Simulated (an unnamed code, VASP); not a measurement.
# WS2: VASP beside the unnamed code

INCAR

```
PREC = Accurate
ENCUT = 400
EDIFF = 1E-6
ISMEAR = 0
SIGMA = 0.04
LREAL = False
LASPH = True
NELM = 120
ALGO = Normal
ISIF = 2
LWAVE = False
LCHARG = False
LDIPOL = True
IDIPOL = 3
DIPOL = 0.5 0.5 0.363
GGA = PS
IVDW = 13
NBANDS = 20
GGA_COMPAT = False
NELMDL = -8
```

Contents of KPOINTS:

```
regular mesh
0
Gamma
  12 12 1
```

File POSCAR:

```
WS2
1.0
    3.1601062658      0.0000000000      0.0000000000
   -1.5800531329      2.7367323049      0.0000000000
    0.0000000000      0.0000000000     24.5400000000
S W
2 1
Direct
    0.6666666667      0.3333333333      0.2996098624
    0.6666666667      0.3333333333      0.4266687584
    0.3333333333      0.6666666667      0.3631683316
```

Input for the unnamed code:

```yaml
crystal:
  lattice:
    - [3.1601062658, 0.0, 0.0]
    - [-1.5800531329, 2.7367323049, 0.0]
    - [0.0, 0.0, 24.54]
  atoms:
    - { symbol: S, position: [0.6666666667, 0.3333333333, 0.2996098624] }
    - { symbol: W, position: [0.3333333333, 0.6666666667, 0.3631683316] }
    - { symbol: S, position: [0.6666666667, 0.3333333333, 0.4266687584] }
basis:
  ecutwfc: 420
kpoints:
  mp_grid: { grid: [12, 12, 1] }
hamiltonian:
  xc: pbesol
  dispersion: d4
  pseudopotentials: { kind: paw, paw: { folder: soft_1 } }
scf:
  occupations: { method: gaussian, width: 0.04 }
  n_extra_bands: 7
  max_iter: 160
output:
  forces: true
  eigenvalues: true
  write_density: true
  write_potential: true
  elf: true
  volumetric_format: npy
efield:
  axis: 3
  dipole_correction: true
```

Alike in both runs: task single point; functional PBEsol; dispersion D4; k mesh 12 × 12 × 1; occupations gaussian, width 0.04 eV; no spin polarisation.

|  | VASP | unnamed code |
| --- | --- | --- |
| version | VASP 6.6.1 | unnamed code |
| potentials or method | VASP PAW PBE potentials, release 64 (S, W_sv), cutoff 400 eV | scalar-relativistic, plane waves, PAW |
| valence electrons in the cell | 26 | 26 |

```csv
,VASP,unnamed code,unnamed code less VASP
gap on the k mesh at the Fermi level (eV),1.87,1.86,-0.003
least direct gap on the mesh (eV),1.87,1.86,-0.003
rms of the force components (eV/Å),0.018,0.012,-0.0060
```

VASP's potentials were made for PBE, not for PBEsol, and the unnamed code warns of the same on its side. The unnamed code's warnings: xc potential rough in thin density.

Spin-orbit coupling is off throughout.

How long it took:

- unnamed code: 4.8 s of wall time on 2 threads of an Arm Neoverse V2, started by `dft run input.yaml --threads 2 --pin off --max-ram 5120MiB --backend cpu --events-out ev --progress --plain --runs-dir out`.

Each time is that of a single run on a host shared with other jobs, which can slow it. A time includes anything else that the run computed. The unnamed code was a development build. These times show the scale of the cost.
